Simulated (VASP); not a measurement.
Here is a VASP 6.6.1 calculation.

Contents of INCAR:

```
PREC     = Accurate       # precision mode
ENCUT    = 520            # plane-wave cutoff, eV
EDIFF    = 1E-6           # SCF threshold, eV
ISMEAR   = 0              # smearing method
SIGMA    = 0.01           # smearing width, eV
LREAL    = Auto         
LASPH    = T              # aspherical terms in the spheres
NELM     = 200            # most SCF steps
ALGO     = Normal         # electronic algorithm
ISIF     = 2              # what is computed and relaxed
LWAVE    = F              # write WAVECAR
LCHARG   = F              # write CHGCAR
ISPIN    = 2              # spin polarisation
MAGMOM   = 0 0.01 0 0 0.01 0.01 0.02 0 0 0.16 0 0.01 0.01 0 0.01 0.01 0.06 0.07 0.05 0.06 0.28 0.35 0.07 0.04 0.31 0.04 0.01 0.06 0.05 0.09 0.01 0 # initial moments
LORBIT   = 11             # projections on sites
NUPDOWN  = 3.0            # fixed moment
GGA      = PE             # functional
NELECT   = 127.0        
NBANDS   = 89             # bands
GGA_COMPAT= F            
ISYM     = -1
```

The input KPOINTS:

```
explicit points
1
Reciprocal
  0.25000000   0.25000000   0.25000000 1
```

Contents of POSCAR:

```
B15HN16
1.0
   -3.6241103800      3.6241103800     -3.6241103800
    3.6241103800      3.6241103800      3.6241103800
    3.6241103800     -3.6241103800     -3.6241103800
B N H
15 16 1
Direct
   -0.0014018687     -0.0043636219     -0.0041603423
    0.0036962614      0.2504379051      0.7505687237
    0.0024338681      0.4990885482      0.4999060302
   -0.0038757993      0.7406007531      0.2427480743
    0.2516469365      0.0016593963      0.7499083331
    0.2521801775      0.4994758371      0.2465000849
    0.2516450594      0.7430784321     -0.0001495634
    0.5011599852      0.0023941225      0.5014544758
    0.5013481178      0.2508787910      0.2530478594
    0.4432701825      0.5009204115      0.0044604217
    0.5005776824      0.7496005877      0.7500253059
    0.7458478794     -0.0040974206      0.2455113773
    0.7534925202      0.2537162381     -0.0006339699
    0.7514409291      0.4977135036      0.7532401560
    0.7499651067      0.7476828392      0.5005265239
   -0.0172756217     -0.0189660098      0.2323520200
    0.0003140176      0.2446478489      0.0019890137
    0.0041559730      0.4993824159      0.7467699688
   -0.0005475941      0.7510188177      0.4992291303
    0.2497451827     -0.0005408737      0.0030472694
    0.2456236509      0.2441627264      0.7692555325
    0.2518568608      0.5266726205      0.5024734505
    0.2544312644      0.7574017224      0.2549428898
    0.5030189036      0.0044718331      0.7518751747
    0.5279209858      0.2519972271      0.5028310274
    0.5027814613      0.5008699662      0.2611842221
    0.4991705279      0.7550698176     -0.0009417010
    0.7501351120     -0.0034998740      0.4977876856
    0.7538845870      0.2499801028      0.2490871426
    0.7713648752      0.4972786190     -0.0012368646
    0.7503971969      0.7484322793      0.7493070505
    0.1466555546      0.1429158090      0.3972416924
```

Potentials or basis: VASP PAW PBE potentials, release 64 (B, N, H).

Run with:

```bash
$ cat potpaw_PBE.64/B/POTCAR potpaw_PBE.64/N/POTCAR potpaw_PBE.64/H/POTCAR > POTCAR
$ mpirun -np 1 vasp_std > vasp.out
```

(1) Estimate the largest force.

Results:

(1) 0.049 eV/Å.

Caveat: the cell carries a net charge on a neutralising background, which shifts energy and pressure; the moment is held away from its start; the total moment is fixed, so each spin has its own Fermi level and the state may be an excited one.

Timing: the PBE single point behind this (32 atoms in its input) took 2 min of wall time on one MPI rank of Intel Xeon Platinum 8259CL (Skylake/Cascade Lake). The host was shared, so the time is rough.
